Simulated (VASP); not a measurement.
# CaF2 (Fm-3m) in VASP: notebook

The runs below take CaF2 through single point, with PBEsol.

Everything below comes from runs of VASP 6.6.1. Logs are shortened: lines on timing, memory, paths and dates and some standing lists are left out, and cuts for length are marked.

### Step 1. The cell of the first run

Symmetry: Fm-3m, No. 225, cubic system. The conventional cell has a = 5.499 Å, b = 5.499 Å, c = 5.499 Å, α = 90.00°, β = 90.00°, γ = 90.00°. Within 3.1 Å of Ca (site symmetry m-3m) lie 8 F at 2.38 Å. Within 3.1 Å of F (site symmetry -43m) lie 4 Ca at 2.38 Å and 6 F at 2.75 Å.

### Step 2. Single point, PBEsol (volume scaled by 1.02)

The input, INCAR:

```
PREC = Accurate
ENCUT = 600
EDIFF = 1E-6
ISMEAR = -1
SIGMA = 0.02
LREAL = False
LASPH = True
NELM = 120
ALGO = Normal
ISIF = 2
LWAVE = False
LCHARG = False
GGA = PS
NBANDS = 19
GGA_COMPAT = False
```

The input, KPOINTS:

```
Automatic mesh
0
Gamma
  8 8 8
```

The input, POSCAR:

```
CaF2
1.0
    0.0000000000      2.7493382755      2.7493382755
    2.7493382755      0.0000000000      2.7493382755
    2.7493382755      2.7493382755      0.0000000000
Ca F
1 2
Direct
    0.0000000000      0.0000000000      0.0000000000
    0.2500000000      0.2500000000      0.2500000000
    0.7500000000      0.7500000000      0.7500000000
```

Potentials or basis: VASP PAW PBE potentials, release 64 (Ca_sv, F).

The run is started by

```
$ cat potpaw_PBE.64/Ca_sv/POTCAR potpaw_PBE.64/F/POTCAR > POTCAR
$ mpirun -np 1 vasp_std > vasp.out
```

OUTCAR:

```text
PREC = Accurate
   ENCUT = 600
   EDIFF = 1E-6
   ISMEAR = -1
   LREAL = False
   LASPH = True
   NELM = 120
   ISIF = 2
   GGA = PS

 ion  position               nearest neighbor table
   1  0.000  0.000  0.000-   3 2.38   3 2.38   3 2.38   2 2.38   3 2.38   2 2.38   2 2.38   2 2.38

   2  0.250  0.250  0.250-   1 2.38   1 2.38   1 2.38   1 2.38
   3  0.750  0.750  0.750-   1 2.38   1 2.38   1 2.38   1 2.38

  LATTYP: Found a face centered cubic cell.
 ALAT       =     5.4986765510

  Lattice vectors:

 A1 = (   0.0000000000,   2.7493382755,   2.7493382755)
 A2 = (   2.7493382755,   0.0000000000,   2.7493382755)
 A3 = (   2.7493382755,   2.7493382755,   0.0000000000)

Analysis of symmetry for initial positions (statically):
=====================================================================
 Subroutine PRICEL returns:
 Original cell was already a primitive cell.

 Routine SETGRP: Setting up the symmetry group for a
 face centered cubic supercell.

 Subroutine GETGRP returns: Found 48 space group operations
 (whereof 48 operations were pure point group operations)
 out of a pool of 48 trial point group operations.

The static configuration has the point symmetry O_h .

Analysis of symmetry for dynamics (positions and initial velocities):
=====================================================================
 Subroutine PRICEL returns:
 Original cell was already a primitive cell.

 Routine SETGRP: Setting up the symmetry group for a
 face centered cubic supercell.

 Subroutine GETGRP returns: Found 48 space group operations
 (whereof 48 operations were pure point group operations)
 out of a pool of 48 trial point group operations.

The dynamic configuration has the point symmetry O_h .

 Subroutine INISYM returns: Found 48 space group operations
 (whereof 48 operations are pure point group operations),
 and found     1 'primitive' translations

----------------------------------------------------------------------------------------

                                     Primitive cell

  volume of cell :      41.5637

  direct lattice vectors                    reciprocal lattice vectors
     0.000000000  2.749338275  2.749338275    -0.181861943  0.181861943  0.181861943
     2.749338275  0.000000000  2.749338275     0.181861943 -0.181861943  0.181861943
[... 78 lines left out ...]
   PREC   = accura    normal or accurate (medium, high low for compatibility)
   ISTART =      0    job   : 0-new  1-cont  2-samecut
   ICHARG =      2    charge: 1-file 2-atom 10-const
   ISPIN  =      1    spin polarized calculation?
   LNONCOLLINEAR =      F non collinear calculations
   LSORBIT =      F    spin-orbit coupling
   LASPH  =      T    aspherical Exc in radial PAW
   ENCUT  =  600.0 eV  44.10 Ry    6.64 a.u.   7.77  7.77  7.77*2*pi/ulx,y,z
   NELM   =    120;   NELMIN=  2; NELMDL= -5     # of ELM steps
   EDIFF  = 0.1E-05   stopping-criterion for ELM
   LREAL  =      F    real-space projection
   EDIFFG = 0.1E-04   stopping-criterion for IOM
   NSW    =      0    number of steps for IOM
   IBRION =     -1    ionic relax: 0-MD 1-quasi-New 2-CG
   NFREE  =      0    steps in history (QN), initial steepest desc. (CG)
   ISIF   =      2    stress and relaxation
   ISYM   =      2    0-nonsym 1-usesym 2-fastsym
   POTIM  = 0.5000    time-step for ionic-motion
   TEBEG  =    0.0;   TEEND  =   0.0 temperature during run
   PSTRESS=    0.0 pullay stress
   NELECT =      24.0000    total number of electrons
   NUPDOWN=      -1.0000    fix difference up-down
   EMIN   =  10.00;   EMAX   =-10.00  energy-range for DOS
   EFERMI =   0.00;   METHOD = LEGACY
   ISMEAR =    -1;   SIGMA  =   0.02  broadening in eV -4-tet -1-fermi 0-gaus
   EFERMI_NEDOS =   21; number of points for ismear=-14 and -15
   IALGO  =     38    algorithm
   IMIX   =      4    mixing-type and parameters
     AMIX     =   0.40;   BMIX     =  1.00
     AMIX_MAG =   1.60;   BMIX_MAG =  1.00
  volume/ion in A,a.u.               =      13.85        93.50
  Fermi-wavevector in a.u.,A,eV,Ry     =   1.363244  2.576158 25.285549  1.858435
  Thomas-Fermi vector in A             =   2.489664
   LORBIT       =      0    0 simple, 1 ext, 2 COOP (PROOUT), +10 PAW based schemes
   GGA     = PS    functional components
   LHFCALC =     F    Hartree Fock is set to
   AEXX    =    0.0000 exact exchange contribution
   IVDW    =     0    specifies the selected vdW correction
   LEPSILON=     F    determine dielectric tensor
   LRPA    =     F    only Hartree local field effects (RPA)
 non-spin polarized calculation
  energy-cutoff  :      600.00
  volume of cell :       41.56
 maximum number of plane-waves:      1411
   NGX = 15   NGY = 15   NGZ = 15

 number of electron      23.9999999 magnetization

 Free energy of the ion-electron system (eV)
  ---------------------------------------------------
  ext. energy  EPLUGINS =         0.00000000
  ---------------------------------------------------
  free energy    TOTEN  =       -17.89191267 eV

  energy without entropy =      -17.89191267  energy(sigma->0) =      -17.89191267

 E-fermi :  -0.6343     XC(G=0):  -9.7938

 val. band max:       -1.1900735926   @ k =   0.5000   0.5000   0.0000
 cond. band min:       5.7905423156   @ k =   0.0000   0.0000   0.0000
 fundamental gap:      6.9806159082
 Fermi energy:        -0.6342961743

 k-point     1 :       0.0000    0.0000    0.0000
  band No.  band energies     occupation
      1     -37.0973      2.00000
      2     -20.9636      2.00000
      3     -20.2048      2.00000
      4     -18.1212      2.00000
      5     -18.1212      2.00000
      6     -18.1212      2.00000
[... 505 lines left out ...]
      6     -17.7159      2.00000
[... 11 lines left out ...]
     18      11.0676      0.00000
     19      12.6222      0.00000

 [... further k-points ...]
[... 5 lines left out ...]
  --------------------------------------------------------------------------------------
  -------------------------------------------------------------------------------------
  Total       -0.8295924     -0.8295924     -0.8295924      0.0000000     -0.0000000      0.0000000
  in kB      -31.9786991    -31.9786991    -31.9786991      0.0000000     -0.0000000      0.0000000
  external PRESSURE =     -31.9786991 kB  Pullay stress =       0.0000000 kB

 VOLUME and BASIS-vectors are now :
 -----------------------------------------------------------------------------
  energy-cutoff  :      600.00
  volume of cell :       41.56
      direct lattice vectors                 reciprocal lattice vectors
     0.000000000  2.749338275  2.749338275    -0.181861943  0.181861943  0.181861943
     2.749338275  0.000000000  2.749338275     0.181861943 -0.181861943  0.181861943
     2.749338275  2.749338275  0.000000000     0.181861943  0.181861943 -0.181861943

 POSITION                                       TOTAL-FORCE (eV/Angst)
 -----------------------------------------------------------------------------------
      0.00000      0.00000      0.00000         0.000000      0.000000      0.000000
      1.37467      1.37467      1.37467        -0.000000      0.000000     -0.000000
      4.12401      4.12401      4.12401         0.000000     -0.000000      0.000000
 -----------------------------------------------------------------------------------
    total drift:                                0.000000     -0.000000      0.000000

  FREE ENERGIE OF THE ION-ELECTRON SYSTEM (eV)
  ---------------------------------------------------
  free  energy   TOTEN  =       -17.8919126735 eV

  energy  without entropy=      -17.8919126735  energy(sigma->0) =      -17.89191267
```

OSZICAR:

```text
N       E                     dE             d eps       ncg     rms          rms(c)
DAV:   1     0.230505001427E+03    0.23051E+03   -0.14471E+04  1102   0.142E+03
DAV:   2    -0.676164946365E+01   -0.23727E+03   -0.23021E+03  1279   0.363E+02
DAV:   3    -0.185744665077E+02   -0.11813E+02   -0.11757E+02  1279   0.869E+01
DAV:   4    -0.189762986074E+02   -0.40183E+00   -0.40088E+00  1711   0.125E+01
DAV:   5    -0.189787510618E+02   -0.24525E-02   -0.24523E-02  1227   0.109E+00    0.739E+00
DAV:   6    -0.178919922518E+02    0.10868E+01   -0.44910E+00  1198   0.146E+01    0.304E+00
DAV:   7    -0.178785856878E+02    0.13407E-01   -0.11258E-01  1291   0.329E+00    0.170E+00
DAV:   8    -0.178887520268E+02   -0.10166E-01   -0.35314E-02  1215   0.210E+00    0.218E-01
DAV:   9    -0.178910939799E+02   -0.23420E-02   -0.81921E-03  1344   0.640E-01    0.139E-01
DAV:  10    -0.178918983307E+02   -0.80435E-03   -0.18827E-03  1157   0.367E-01    0.213E-02
DAV:  11    -0.178919068670E+02   -0.85363E-05   -0.49826E-05  1286   0.687E-02    0.746E-03
DAV:  12    -0.178919128443E+02   -0.59773E-05   -0.11470E-05  1186   0.247E-02    0.331E-03
DAV:  13    -0.178919126735E+02    0.17083E-06   -0.17775E-06  1233   0.983E-03
   1 F= -.17891913E+02 E0= -.17891913E+02  d E =-.100094E-13
```

It took 10 s on 1 thread of Intel Xeon 6975P-C (Granite Rapids), shared host; peak memory 0.18 GiB.

Results:

- Free energy: -17.8919 eV
- Pressure: -3.2 GPa
- Band gap on the k mesh: 6.98 eV, indirect (least direct gap 7.24 eV)

Caveat: the PAW data sets were made with another functional, which shifts forces and pressure a little.

### Step 3. Single point, PBEsol (volume scaled by 1.04)

The input, INCAR:

```
PREC     = Accurate       # precision mode
ENCUT    = 600            # plane-wave cutoff, eV
EDIFF    = 1E-6           # SCF threshold, eV
ISMEAR   = -1             # smearing method
SIGMA    = 0.02           # smearing width, eV
LREAL    = F              # projectors in reciprocal space
LASPH    = T              # aspherical terms in the spheres
NELM     = 120            # most SCF steps
ALGO     = Normal         # electronic algorithm
ISIF     = 2              # what is computed and relaxed
LWAVE    = F              # write WAVECAR
LCHARG   = T              # write CHGCAR
GGA      = PS             # functional
LELF     = T              # ELF
LVHAR    = T            
NBANDS   = 19             # bands
GGA_COMPAT= F
```

The input, KPOINTS:

```
regular mesh
0
Gamma
  8 8 8
```

The input, POSCAR:

```
CaF2
1.0
    0.0000000000      2.7671916217      2.7671916217
    2.7671916217      0.0000000000      2.7671916217
    2.7671916217      2.7671916217      0.0000000000
Ca F
1 2
Direct
    0.0000000000      0.0000000000      0.0000000000
    0.2500000000      0.2500000000      0.2500000000
    0.7500000000      0.7500000000      0.7500000000
```

Potentials or basis: VASP PAW PBE potentials, release 64 (Ca_sv, F).

The run is started by

```
$ cat potpaw_PBE.64/Ca_sv/POTCAR potpaw_PBE.64/F/POTCAR > POTCAR
$ mpirun -np 1 vasp_std > vasp.out
```

Run time: 11 s. Hardware: 1 thread of Intel Xeon 6975P-C (Granite Rapids), shared host; peak memory 0.18 GiB.

It converged, with:

```yaml
Free_energy: -17.8742 eV
Pressure: -4.5 GPa
Band_gap_on_the_k_mesh: 6.87 eV, indirect (least direct gap 7.12 eV)
```

Levels at points of the mesh, in eV from the valence-band top:
| k point | band 9 | band 10 | band 11 | band 12 | band 13 | band 14 | band 15 | band 16 |
| --- | --- | --- | --- | --- | --- | --- | --- | --- |
| (0.00, 0.00, 0.00) | -2.02 | -0.25 | -0.25 | -0.25 | 6.87 | 8.97 | 8.97 | 10.92 |
| (0.50, 0.00, 0.00) | -1.27 | -1.21 | -0.82 | -0.82 | 9.18 | 9.18 | 9.45 | 10.35 |
| (0.50, 0.50, 0.00) | -1.61 | -0.35 | -0.35 | 0.00 | 7.91 | 9.25 | 9.86 | 10.60 |

Caveat: the PAW data sets were made with another functional, which shifts forces and pressure a little. A k mesh can miss the band edges.
